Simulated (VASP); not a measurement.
# TiO2 in VASP: further runs

Runs on TiO2. Level: LDA. Tasks: relaxation of shape and atoms at fixed volume, single point.

Everything below comes from runs of VASP 6.6.1. Logs are shortened: lines on timing, memory, paths and dates and some standing lists are left out, and cuts for length are marked.

## 1. The cell of the first run

The typed cell holds 6 atoms: a = 3.776 Å, b = 3.776 Å, c = 5.470 Å, α = 110.18°, β = 110.18°, γ = 90.00°.

## 2. Relaxation of shape and atoms at fixed volume, LDA (11.35 Å³/atom)

File INCAR:

```
SYSTEM = TiO2
PREC = Accurate
ENCUT = 600
EDIFF = 1E-6
ISMEAR = 0
SIGMA = 0.02
LREAL = .FALSE.
LASPH = .TRUE.
NELM = 60
ALGO = Normal
ISIF = 4
LWAVE = .FALSE.
LCHARG = .FALSE.
IBRION = 2
NSW = 50
EDIFFG = -0.01
```

File KPOINTS:

```
Automatic mesh
0
G
  8 8 6
  0 0 0
```

File POSCAR:

```
TiO2
1.0
    2.6701497682     -2.6701641883     -0.0196506677
    2.6701497682      2.6701641883     -0.0196506677
   -2.6334404183      0.0000000000      4.7945994521
Ti O
2 4
Direct
    0.1250838811      0.8749161189      0.2500000000
    0.8749161189      0.1250838811      0.7500000000
    0.3329229847      0.0831208130      0.6659429413
    0.6670770153      0.9168791870      0.3340570587
    0.9168791870      0.6670770153      0.8340570587
    0.0831208130      0.3329229847      0.1659429413
```

Potentials or basis: VASP PAW LDA potentials, release 64 (Ti_sv, O).

On the command line:

```
cat potpaw_LDA.64/Ti_sv/POTCAR potpaw_LDA.64/O/POTCAR > POTCAR
mpirun -np 1 vasp_std > vasp.out
```

OUTCAR:

```text
SYSTEM = TiO2
   PREC = Accurate
   ENCUT = 600
   EDIFF = 1E-6
   ISMEAR = 0
   LREAL = .FALSE.
   LASPH = .TRUE.
   NELM = 60
   ISIF = 4
   IBRION = 2
   NSW = 50
   EDIFFG = -0.01

 ion  position               nearest neighbor table
   1  0.125  0.875  0.250-   4 1.93   6 1.93   6 1.93   4 1.93   3 1.99   5 1.99
   2  0.875  0.125  0.750-   5 1.93   3 1.93   5 1.93   3 1.93   6 1.99   4 1.99
   3  0.333  0.083  0.666-   2 1.93   2 1.93   1 1.99
   4  0.667  0.917  0.334-   1 1.93   1 1.93   2 1.99
   5  0.917  0.667  0.834-   2 1.93   2 1.93   1 1.99
   6  0.083  0.333  0.166-   1 1.93   1 1.93   2 1.99

  LATTYP: Found a base centered monoclinic cell.
 ALAT       =     5.3404441513
 B/A-ratio  =     0.9999783211
 C/A-ratio  =     1.0242986124
 COS(beta)  =    -0.4878521475

  Lattice vectors:

 A1 = (   2.6701497682,  -2.6701641883,  -0.0196506677)
 A2 = (   2.6701497682,   2.6701641883,  -0.0196506677)
 A3 = (  -2.6334404183,   0.0000000000,   4.7945994521)

Analysis of symmetry for initial positions (statically):
=====================================================================
 Subroutine PRICEL returns:
 Original cell was already a primitive cell.

 Routine SETGRP: Setting up the symmetry group for a
 base centered monoclinic supercell.

 Subroutine GETGRP returns: Found  4 space group operations
 (whereof  2 operations were pure point group operations)
 out of a pool of  4 trial point group operations.

The static configuration has the point symmetry S_2 .
 The point group associated with its full space group is C_2h.

Analysis of symmetry for dynamics (positions and initial velocities):
=====================================================================
 Subroutine PRICEL returns:
 Original cell was already a primitive cell.

 Routine SETGRP: Setting up the symmetry group for a
 base centered monoclinic supercell.

 Subroutine GETGRP returns: Found  4 space group operations
 (whereof  2 operations were pure point group operations)
 out of a pool of  4 trial point group operations.

The dynamic configuration has the point symmetry S_2 .
 The point group associated with its full space group is C_2h.

 Subroutine INISYM returns: Found  4 space group operations
 (whereof  2 operations are pure point group operations),
 and found     1 'primitive' translations

----------------------------------------------------------------------------------------

                                     Primitive cell

  volume of cell :      68.0921

  direct lattice vectors                    reciprocal lattice vectors
     2.670149768 -2.670164188 -0.019650668     0.188015401 -0.187254403  0.103267721
     2.670149768  2.670164188 -0.019650668     0.188015401  0.187254403  0.103267721
    -2.633440418  0.000000000  4.794599452     0.001541162  0.000000000  0.209414482

  length of vectors
     3.776223342  3.776223342  5.470209534     0.284742383  0.284742383  0.209420153

  position of ions in fractional coordinates (direct lattice)
     0.125083881  0.874916119  0.250000000
     0.874916119  0.125083881  0.750000000
     0.332922985  0.083120813  0.665942941
     0.667077015  0.916879187  0.334057059
     0.916879187  0.667077015  0.834057059
     0.083120813  0.332922985  0.165942941

  ion indices of the primitive-cell ions
   primitive index   ion index
                 1           1
                 2           2
                 3           3
                 4           4
                 5           5
                 6           6

----------------------------------------------------------------------------------------

 KPOINTS: Automatic mesh

Automatic generation of k-mesh.
 Grid dimensions read from file:
 generate k-points for:    8    8    6

 Generating k-lattice:

  Cartesian coordinates                     Fractional coordinates (reciprocal lattice)
     0.023501925 -0.023406800  0.012908465     0.125000000  0.000000000 -0.000000000
     0.023501925  0.023406800  0.012908465     0.000000000  0.125000000 -0.000000000
[... 46 lines left out ...]
   TEBEG  =    0.0;   TEEND  =   0.0 temperature during run
   PSTRESS=    0.0 pullay stress
   NELECT =      48.0000    total number of electrons
   NUPDOWN=      -1.0000    fix difference up-down
   EMIN   =  10.00;   EMAX   =-10.00  energy-range for DOS
   EFERMI =   0.00;   METHOD = LEGACY
   ISMEAR =     0;   SIGMA  =   0.02  broadening in eV -4-tet -1-fermi 0-gaus
   EFERMI_NEDOS =   21; number of points for ismear=-14 and -15
   IALGO  =     38    algorithm
   IMIX   =      4    mixing-type and parameters
     AMIX     =   0.40;   BMIX     =  1.00
     AMIX_MAG =   1.60;   BMIX_MAG =  1.00
  volume/ion in A,a.u.               =      11.35        76.58
  Fermi-wavevector in a.u.,A,eV,Ry     =   1.456989  2.753310 28.882680  2.122817
  Thomas-Fermi vector in A             =   2.573843
   LORBIT       =      0    0 simple, 1 ext, 2 COOP (PROOUT), +10 PAW based schemes
   GGA     = CA    functional components
   LHFCALC =     F    Hartree Fock is set to
   AEXX    =    0.0000 exact exchange contribution
   IVDW    =     0    specifies the selected vdW correction
   LEPSILON=     F    determine dielectric tensor
   LRPA    =     F    only Hartree local field effects (RPA)
 conjugate gradient relaxation of ions
 non-spin polarized calculation
 Gauss-broadening in eV      SIGMA  =   0.02
  energy-cutoff  :      600.00
  volume of cell :       68.09
 maximum number of plane-waves:      2293
   NGX = 15   NGY = 15   NGZ = 21

--------------------------------------- Ionic step        1  -------------------------------------------

 number of electron      48.0000026 magnetization

 Free energy of the ion-electron system (eV)
  ---------------------------------------------------
  ext. energy  EPLUGINS =         0.00000000
  ---------------------------------------------------
  free energy    TOTEN  =       -58.82059977 eV

  energy without entropy =      -58.82059977  energy(sigma->0) =      -58.82059977

------------------------ aborting loop because EDIFF is reached ----------------------------------------

  FORCE on cell =-STRESS in cart. coord.  units (eV):
  Direction    XX          YY          ZZ          XY          YZ          ZX
  --------------------------------------------------------------------------------------
  -------------------------------------------------------------------------------------
  Total       -2.3728325     -2.3716517     -2.4852044      0.0000000      0.0000000     -0.0056691
  in kB      -55.8316913    -55.8039094    -58.4757540      0.0000000      0.0000000     -0.1333922
  external PRESSURE =     -56.7037849 kB  Pullay stress =       0.0000000 kB
[... 145 lines left out ...]
  energy  without entropy=      -58.8241042806  energy(sigma->0) =      -58.82410428

--------------------------------------- Ionic step        5  -------------------------------------------

 number of electron      48.0000011 magnetization

 Free energy of the ion-electron system (eV)
  ---------------------------------------------------
  ext. energy  EPLUGINS =         0.00000000
  ---------------------------------------------------
  free energy    TOTEN  =       -58.82545546 eV

  energy without entropy =      -58.82545546  energy(sigma->0) =      -58.82545546

 E-fermi :   3.2103     XC(G=0): -11.3369

 val. band max:        3.0423118950   @ k =  -0.3750   0.3750   0.0000
 cond. band min:       5.1611781648   @ k =   0.0000   0.0000   0.0000
 fundamental gap:      2.1188662697
 Fermi energy:         3.2103167693

 k-point     1 :       0.0000    0.0000    0.0000
  band No.  band energies     occupation
      1     -52.5269      2.00000
      2     -52.4648      2.00000
      3     -29.4120      2.00000
      4     -29.1576      2.00000
      5     -29.1576      2.00000
      6     -29.0866      2.00000
[... 733 lines left out ...]
     27       6.4679      0.00000
     28       6.5942      0.00000

 [... further k-points ...]

------------------------ aborting loop because EDIFF is reached ----------------------------------------

  FORCE on cell =-STRESS in cart. coord.  units (eV):
  Direction    XX          YY          ZZ          XY          YZ          ZX
  --------------------------------------------------------------------------------------
  -------------------------------------------------------------------------------------
  Total       -1.9882099     -1.9891616     -2.0282175      0.0000000      0.0000000      0.0030269
  in kB      -46.7816930    -46.8040863    -47.7230536      0.0000000      0.0000000      0.0712226
  external PRESSURE =     -47.1029443 kB  Pullay stress =       0.0000000 kB
[... 21 lines left out ...]
  FREE ENERGIE OF THE ION-ELECTRON SYSTEM (eV)
  ---------------------------------------------------
  free  energy   TOTEN  =       -58.8254554556 eV

  energy  without entropy=      -58.8254554556  energy(sigma->0) =      -58.82545546

 reached required accuracy - stopping structural energy minimisation
```

It took 5.5 min on 1 thread of Intel Xeon 6975P-C (Granite Rapids), shared host; peak memory 0.33 GiB.

Results:

```yaml
Free_energy: -58.8255 eV
Energy_gained_by_relaxing: 0.8 meV/atom
Ionic_steps: 5
Pressure_after_relaxing: -4.7 GPa
Band_gap_on_the_k_mesh: 2.12 eV (least direct gap 2.39 eV)
```

Forces on the atoms (eV/Å):
```
Ti   0.000  0.001  0.000
Ti   0.000 -0.001  0.000
O   -0.001  0.000  0.002
O    0.001  0.000 -0.002
O    0.001  0.000 -0.002
O   -0.001  0.000  0.002
```

Stress tensor (GPa, compression positive):
```
-4.68  0.00  0.01
 0.00 -4.68  0.00
 0.01  0.00 -4.77
```

The path:
| step | energy change (eV) | largest force (eV/Å) | pressure (GPa) | volume (Å³) |
| --- | --- | --- | --- | --- |
| 1 | 0.0000 | 0.1392 | -5.67 | 68.09 |
| 2 | -0.0021 | 0.0248 | -5.31 | 68.09 |
| 3 | -0.0021 | 0.0110 | -5.27 | 68.09 |
| 4 | -0.0035 | 0.0100 | -5.11 | 68.09 |
| 5 | -0.0049 | 0.0023 | -4.71 | 68.09 |

Final structure:
```
Ti O
1.0
     2.65783   -2.65796   -0.01994
     2.65783    2.65796   -0.01994
    -2.62148    0.00000    4.83903
Ti O
2 4
Direct
  0.12506 0.87494 0.25000
  0.87494 0.12506 0.75000
  0.33086 0.08098 0.66174
  0.66914 0.91902 0.33826
  0.91902 0.66914 0.83826
  0.08098 0.33086 0.16174
```

Levels at points of the mesh, in eV from the valence-band top:
| k point | band 22 | band 23 | band 24 | band 25 | band 26 | band 27 |
| --- | --- | --- | --- | --- | --- | --- |
| (0.00, 0.00, 0.00) | -0.75 | -0.41 | -0.41 | 2.12 | 2.84 | 4.13 |
| (0.50, 0.00, 0.00) | -0.91 | -0.78 | -0.61 | 3.27 | 3.58 | 3.64 |
| (0.50, 0.50, 0.00) | -2.03 | -0.03 | -0.03 | 3.30 | 3.30 | 3.82 |
| (0.00, 0.00, 0.50) | -1.21 | -0.05 | -0.05 | 2.47 | 2.47 | 3.83 |
| (0.50, 0.00, 0.50) | -0.91 | -0.78 | -0.61 | 3.27 | 3.58 | 3.64 |
| (0.50, 0.50, 0.50) | -2.03 | -0.03 | -0.03 | 3.30 | 3.30 | 3.82 |

A k mesh can miss the band edges.

## 3. Single point, LDA (9.70 Å³/atom)

This run uses another cell than the first one, of 9.70 Å³/atom.

File INCAR:

```
SYSTEM = TiO2
  ALGO = Normal
  EDIFF = 1E-6
  ENCUT = 520
  GGA = CA
  ISIF = 2
  ISMEAR = 0
  LASPH = .True.
  LCHARG = .False.
  LREAL = .False.
  LWAVE = .False.
  NBANDS = 33
  NELM = 100
  PREC = Accurate
  SIGMA = 0.02
```

File KPOINTS:

```
k-points
0
Gamma
  8 8 6
  0 0 0
```

File POSCAR:

```
TiO2
1.0
    2.6139892269     -2.6140790847     -0.0196917461
    2.6139892269      2.6140790847     -0.0196917461
   -2.5819991661      0.0000000000      4.2763150866
Ti O
2 4
Direct
    0.1249960244      0.8750039756      0.2500000000
    0.8750039756      0.1249960244      0.7500000000
    0.3484092521      0.0984037310      0.6968140703
    0.6515907479      0.9015962690      0.3031859297
    0.9015962690      0.6515907479      0.8031859297
    0.0984037310      0.3484092521      0.1968140703
```

Potentials or basis: VASP PAW LDA potentials, release 64 (Ti_sv, O).

On the command line:

```
cat potpaw_LDA.64/Ti_sv/POTCAR potpaw_LDA.64/O/POTCAR > POTCAR
mpirun -np 1 vasp_std > vasp.out
```

Wall time 89 s (1 thread of Intel Xeon 6975P-C (Granite Rapids), shared host); peak memory 0.27 GiB.

It converged, with:

- Free energy: -58.1408 eV
- Pressure: 29.0 GPa
- Largest force: 0.066 eV/Å
- Band gap on the k mesh: 1.69 eV (least direct gap 2.35 eV)

Forces on the atoms (eV/Å):
```
Ti   0.000  0.000  0.000
Ti   0.000  0.000  0.000
O    0.000  0.000  0.066
O    0.000  0.000 -0.066
O    0.000  0.000 -0.066
O    0.000  0.000  0.066
```

Levels at points of the mesh, in eV from the valence-band top:
| k point | band 20 | band 21 | band 22 | band 23 | band 24 | band 25 | band 26 | band 27 | band 28 | band 29 |
| --- | --- | --- | --- | --- | --- | --- | --- | --- | --- | --- |
| (0.00, 0.00, 0.00) | -0.95 | -0.95 | -0.75 | -0.67 | -0.67 | 1.69 | 3.02 | 3.47 | 3.47 | 3.94 |
| (0.50, 0.00, 0.00) | -2.61 | -2.54 | -1.37 | -1.07 | -0.75 | 3.12 | 3.41 | 3.97 | 4.30 | 4.59 |
| (0.50, 0.50, 0.00) | -3.20 | -2.81 | -2.81 | 0.00 | 0.00 | 4.00 | 4.00 | 4.42 | 4.42 | 5.36 |
| (0.00, 0.00, 0.50) | -1.60 | -1.57 | -1.57 | -0.52 | -0.52 | 2.32 | 2.32 | 3.36 | 3.36 | 4.14 |
| (0.50, 0.00, 0.50) | -2.61 | -2.54 | -1.37 | -1.07 | -0.75 | 3.12 | 3.41 | 3.97 | 4.30 | 4.59 |
| (0.50, 0.50, 0.50) | -3.20 | -2.81 | -2.81 | 0.00 | 0.00 | 4.00 | 4.00 | 4.42 | 4.42 | 5.36 |

Caveat: the cell stands under pressure. A k mesh can miss the band edges.

## 4. Single point, LDA (10.03 Å³/atom)

This run uses another cell than the first one, of 10.03 Å³/atom.

File INCAR:

```
ALGO = Normal
EDIFF = 1E-6
ENCUT = 520
GGA = CA
ISIF = 2
ISMEAR = 0
LASPH = T
LCHARG = F
LREAL = F
LWAVE = F
NBANDS = 33
NELM = 60
PREC = Accurate
SIGMA = 0.02
```

File KPOINTS:

```
k-points
0
Gamma
  8 8 6
```

File POSCAR:

```
TiO2
1.0
    2.6210065552     -2.6210854847     -0.0196839667
    2.6210065552      2.6210854847     -0.0196839667
   -2.5880019657      0.0000000000      4.3978997873
Ti O
2 4
Direct
    0.1250062679      0.8749937321      0.2500000000
    0.8749937321      0.1250062679      0.7500000000
    0.3438476241      0.0938520688      0.6876990081
    0.6561523759      0.9061479312      0.3123009919
    0.9061479312      0.6561523759      0.8123009919
    0.0938520688      0.3438476241      0.1876990081
```

On the command line:

```
cat potpaw_LDA.64/Ti_sv/POTCAR potpaw_LDA.64/O/POTCAR > POTCAR
mpirun -np 1 vasp_std > vasp.out
```

It took 91 s on 1 thread of Intel Xeon 6975P-C (Granite Rapids), shared host; peak memory 0.28 GiB.

It converged, with:

```
Free energy            : -58.4434 eV
Pressure               : 21.1 GPa
Largest force          : 0.058 eV/Å
Band gap on the k mesh : 1.81 eV (least direct gap 2.40 eV)
```

Forces in eV/Å, atoms in the order of the input:
```
Ti   0.000  0.000  0.000
Ti   0.000  0.000  0.000
O    0.001  0.000  0.058
O   -0.001  0.000 -0.058
O   -0.001  0.000 -0.058
O    0.001  0.000  0.058
```

Levels at points of the mesh, in eV from the valence-band top:
| k point | band 21 | band 22 | band 23 | band 24 | band 25 | band 26 | band 27 | band 28 |
| --- | --- | --- | --- | --- | --- | --- | --- | --- |
| (0.00, 0.00, 0.00) | -0.83 | -0.78 | -0.70 | -0.70 | 1.81 | 2.98 | 3.68 | 3.68 |
| (0.50, 0.00, 0.00) | -2.39 | -1.33 | -0.98 | -0.73 | 3.31 | 3.35 | 3.89 | 4.17 |
| (0.50, 0.50, 0.00) | -2.66 | -2.66 | 0.00 | 0.00 | 3.84 | 3.84 | 4.30 | 4.30 |
| (0.00, 0.00, 0.50) | -1.53 | -1.53 | -0.38 | -0.38 | 2.36 | 2.36 | 3.69 | 3.69 |
| (0.50, 0.00, 0.50) | -2.39 | -1.33 | -0.98 | -0.73 | 3.31 | 3.35 | 3.89 | 4.17 |
| (0.50, 0.50, 0.50) | -2.66 | -2.66 | 0.00 | 0.00 | 3.84 | 3.84 | 4.30 | 4.30 |

Caveat: the cell stands under pressure.

## 5. Single point, LDA (10.36 Å³/atom)

This run uses another cell than the first one, of 10.36 Å³/atom.

File INCAR:

```
SYSTEM = TiO2
PREC = Accurate
ENCUT = 520
EDIFF = 1E-6
ISMEAR = 0
SIGMA = 0.02
LREAL = .FALSE.
LASPH = .TRUE.
NELM = 80
ALGO = Normal
ISIF = 2
LWAVE = .FALSE.
LCHARG = .FALSE.
NBANDS = 33
```

File KPOINTS:

```
Automatic mesh
0
G
  8 8 6
  0 0 0
```

File POSCAR:

```
TiO2
1.0
    2.6275710449     -2.6276155108     -0.0197403168
    2.6275710449      2.6276155108     -0.0197403168
   -2.5936629926      0.0000000000      4.5197830456
Ti O
2 4
Direct
    0.1250097724      0.8749902276      0.2500000000
    0.8749902276      0.1250097724      0.7500000000
    0.3396763601      0.0896930364      0.6793613189
    0.6603236399      0.9103069636      0.3206386811
    0.9103069636      0.6603236399      0.8206386811
    0.0896930364      0.3396763601      0.1793613189
```

On the command line:

```
cat potpaw_LDA.64/Ti_sv/POTCAR potpaw_LDA.64/O/POTCAR > POTCAR
mpirun -np 1 vasp_std > vasp.out
```

Wall time 92 s (1 thread of Intel Xeon 6975P-C (Granite Rapids), shared host); peak memory 0.28 GiB.

It converged, with:

* Free energy: -58.6548 eV
* Pressure: 13.9 GPa
* Largest force: 0.049 eV/Å
* Band gap on the k mesh: 1.92 eV (least direct gap 2.43 eV)

Forces on the atoms (eV/Å):
```
Ti   0.000  0.000  0.000
Ti   0.000  0.000  0.000
O    0.000  0.000  0.049
O    0.000  0.000 -0.049
O    0.000  0.000 -0.049
O    0.000  0.000  0.049
```

Levels at points of the mesh, in eV from the valence-band top:
```
           k point  band 21  band 22  band 23  band 24  band 25  band 26  band 27  band 28
(0.00, 0.00, 0.00)    -0.72    -0.72    -0.70    -0.70     1.92     2.95     3.87     3.87
(0.50, 0.00, 0.00)    -2.25    -1.24    -0.90    -0.69     3.33     3.48     3.81     4.04
(0.50, 0.50, 0.00)    -2.49    -2.49     0.00     0.00     3.69     3.69     4.19     4.19
(0.00, 0.00, 0.50)    -1.44    -1.44    -0.26    -0.26     2.41     2.41     3.96     3.96
(0.50, 0.00, 0.50)    -2.25    -1.24    -0.90    -0.69     3.33     3.48     3.81     4.04
(0.50, 0.50, 0.50)    -2.49    -2.49     0.00     0.00     3.69     3.69     4.19     4.19
```

Caveat: the cell stands under pressure. A k mesh can miss the band edges.

## 6. The runs side by side

| task | cell | cutoff (eV) | gap on the mesh (eV) | pressure (GPa) | largest force (eV/Å) |
| --- | --- | --- | --- | --- | --- |
| relaxation of shape and atoms at fixed volume | relaxed from a = 3.776, b = 3.776, c = 5.470 Å, angles 110.2, 110.2, 90.0°, 6 atoms, atomic positions A | 600 | 2.12 | -4.7 | - |
| single point | a = 3.697, b = 3.697, c = 4.995 Å, angles 111.7, 111.7, 90.0°, 6 atoms, atomic positions B | 520 | 1.69 | 29.0 | 0.07 |
| single point | a = 3.707, b = 3.707, c = 5.103 Å, angles 111.3, 111.3, 90.0°, 6 atoms, atomic positions C | 520 | 1.81 | 21.1 | 0.06 |
| single point | a = 3.716, b = 3.716, c = 5.211 Å, angles 110.9, 110.9, 90.0°, 6 atoms, atomic positions D | 520 | 1.92 | 13.9 | 0.05 |

Alike in all rows: level LDA; potentials or basis VASP PAW LDA potentials, release 64 (Ti_sv, O); no spin polarisation; k mesh 8 × 8 × 6; smearing gaussian 0.02 eV.

Caveats: the cell stands under pressure (at least some runs).

Absolute energies hang on the potentials; compare differences alone.
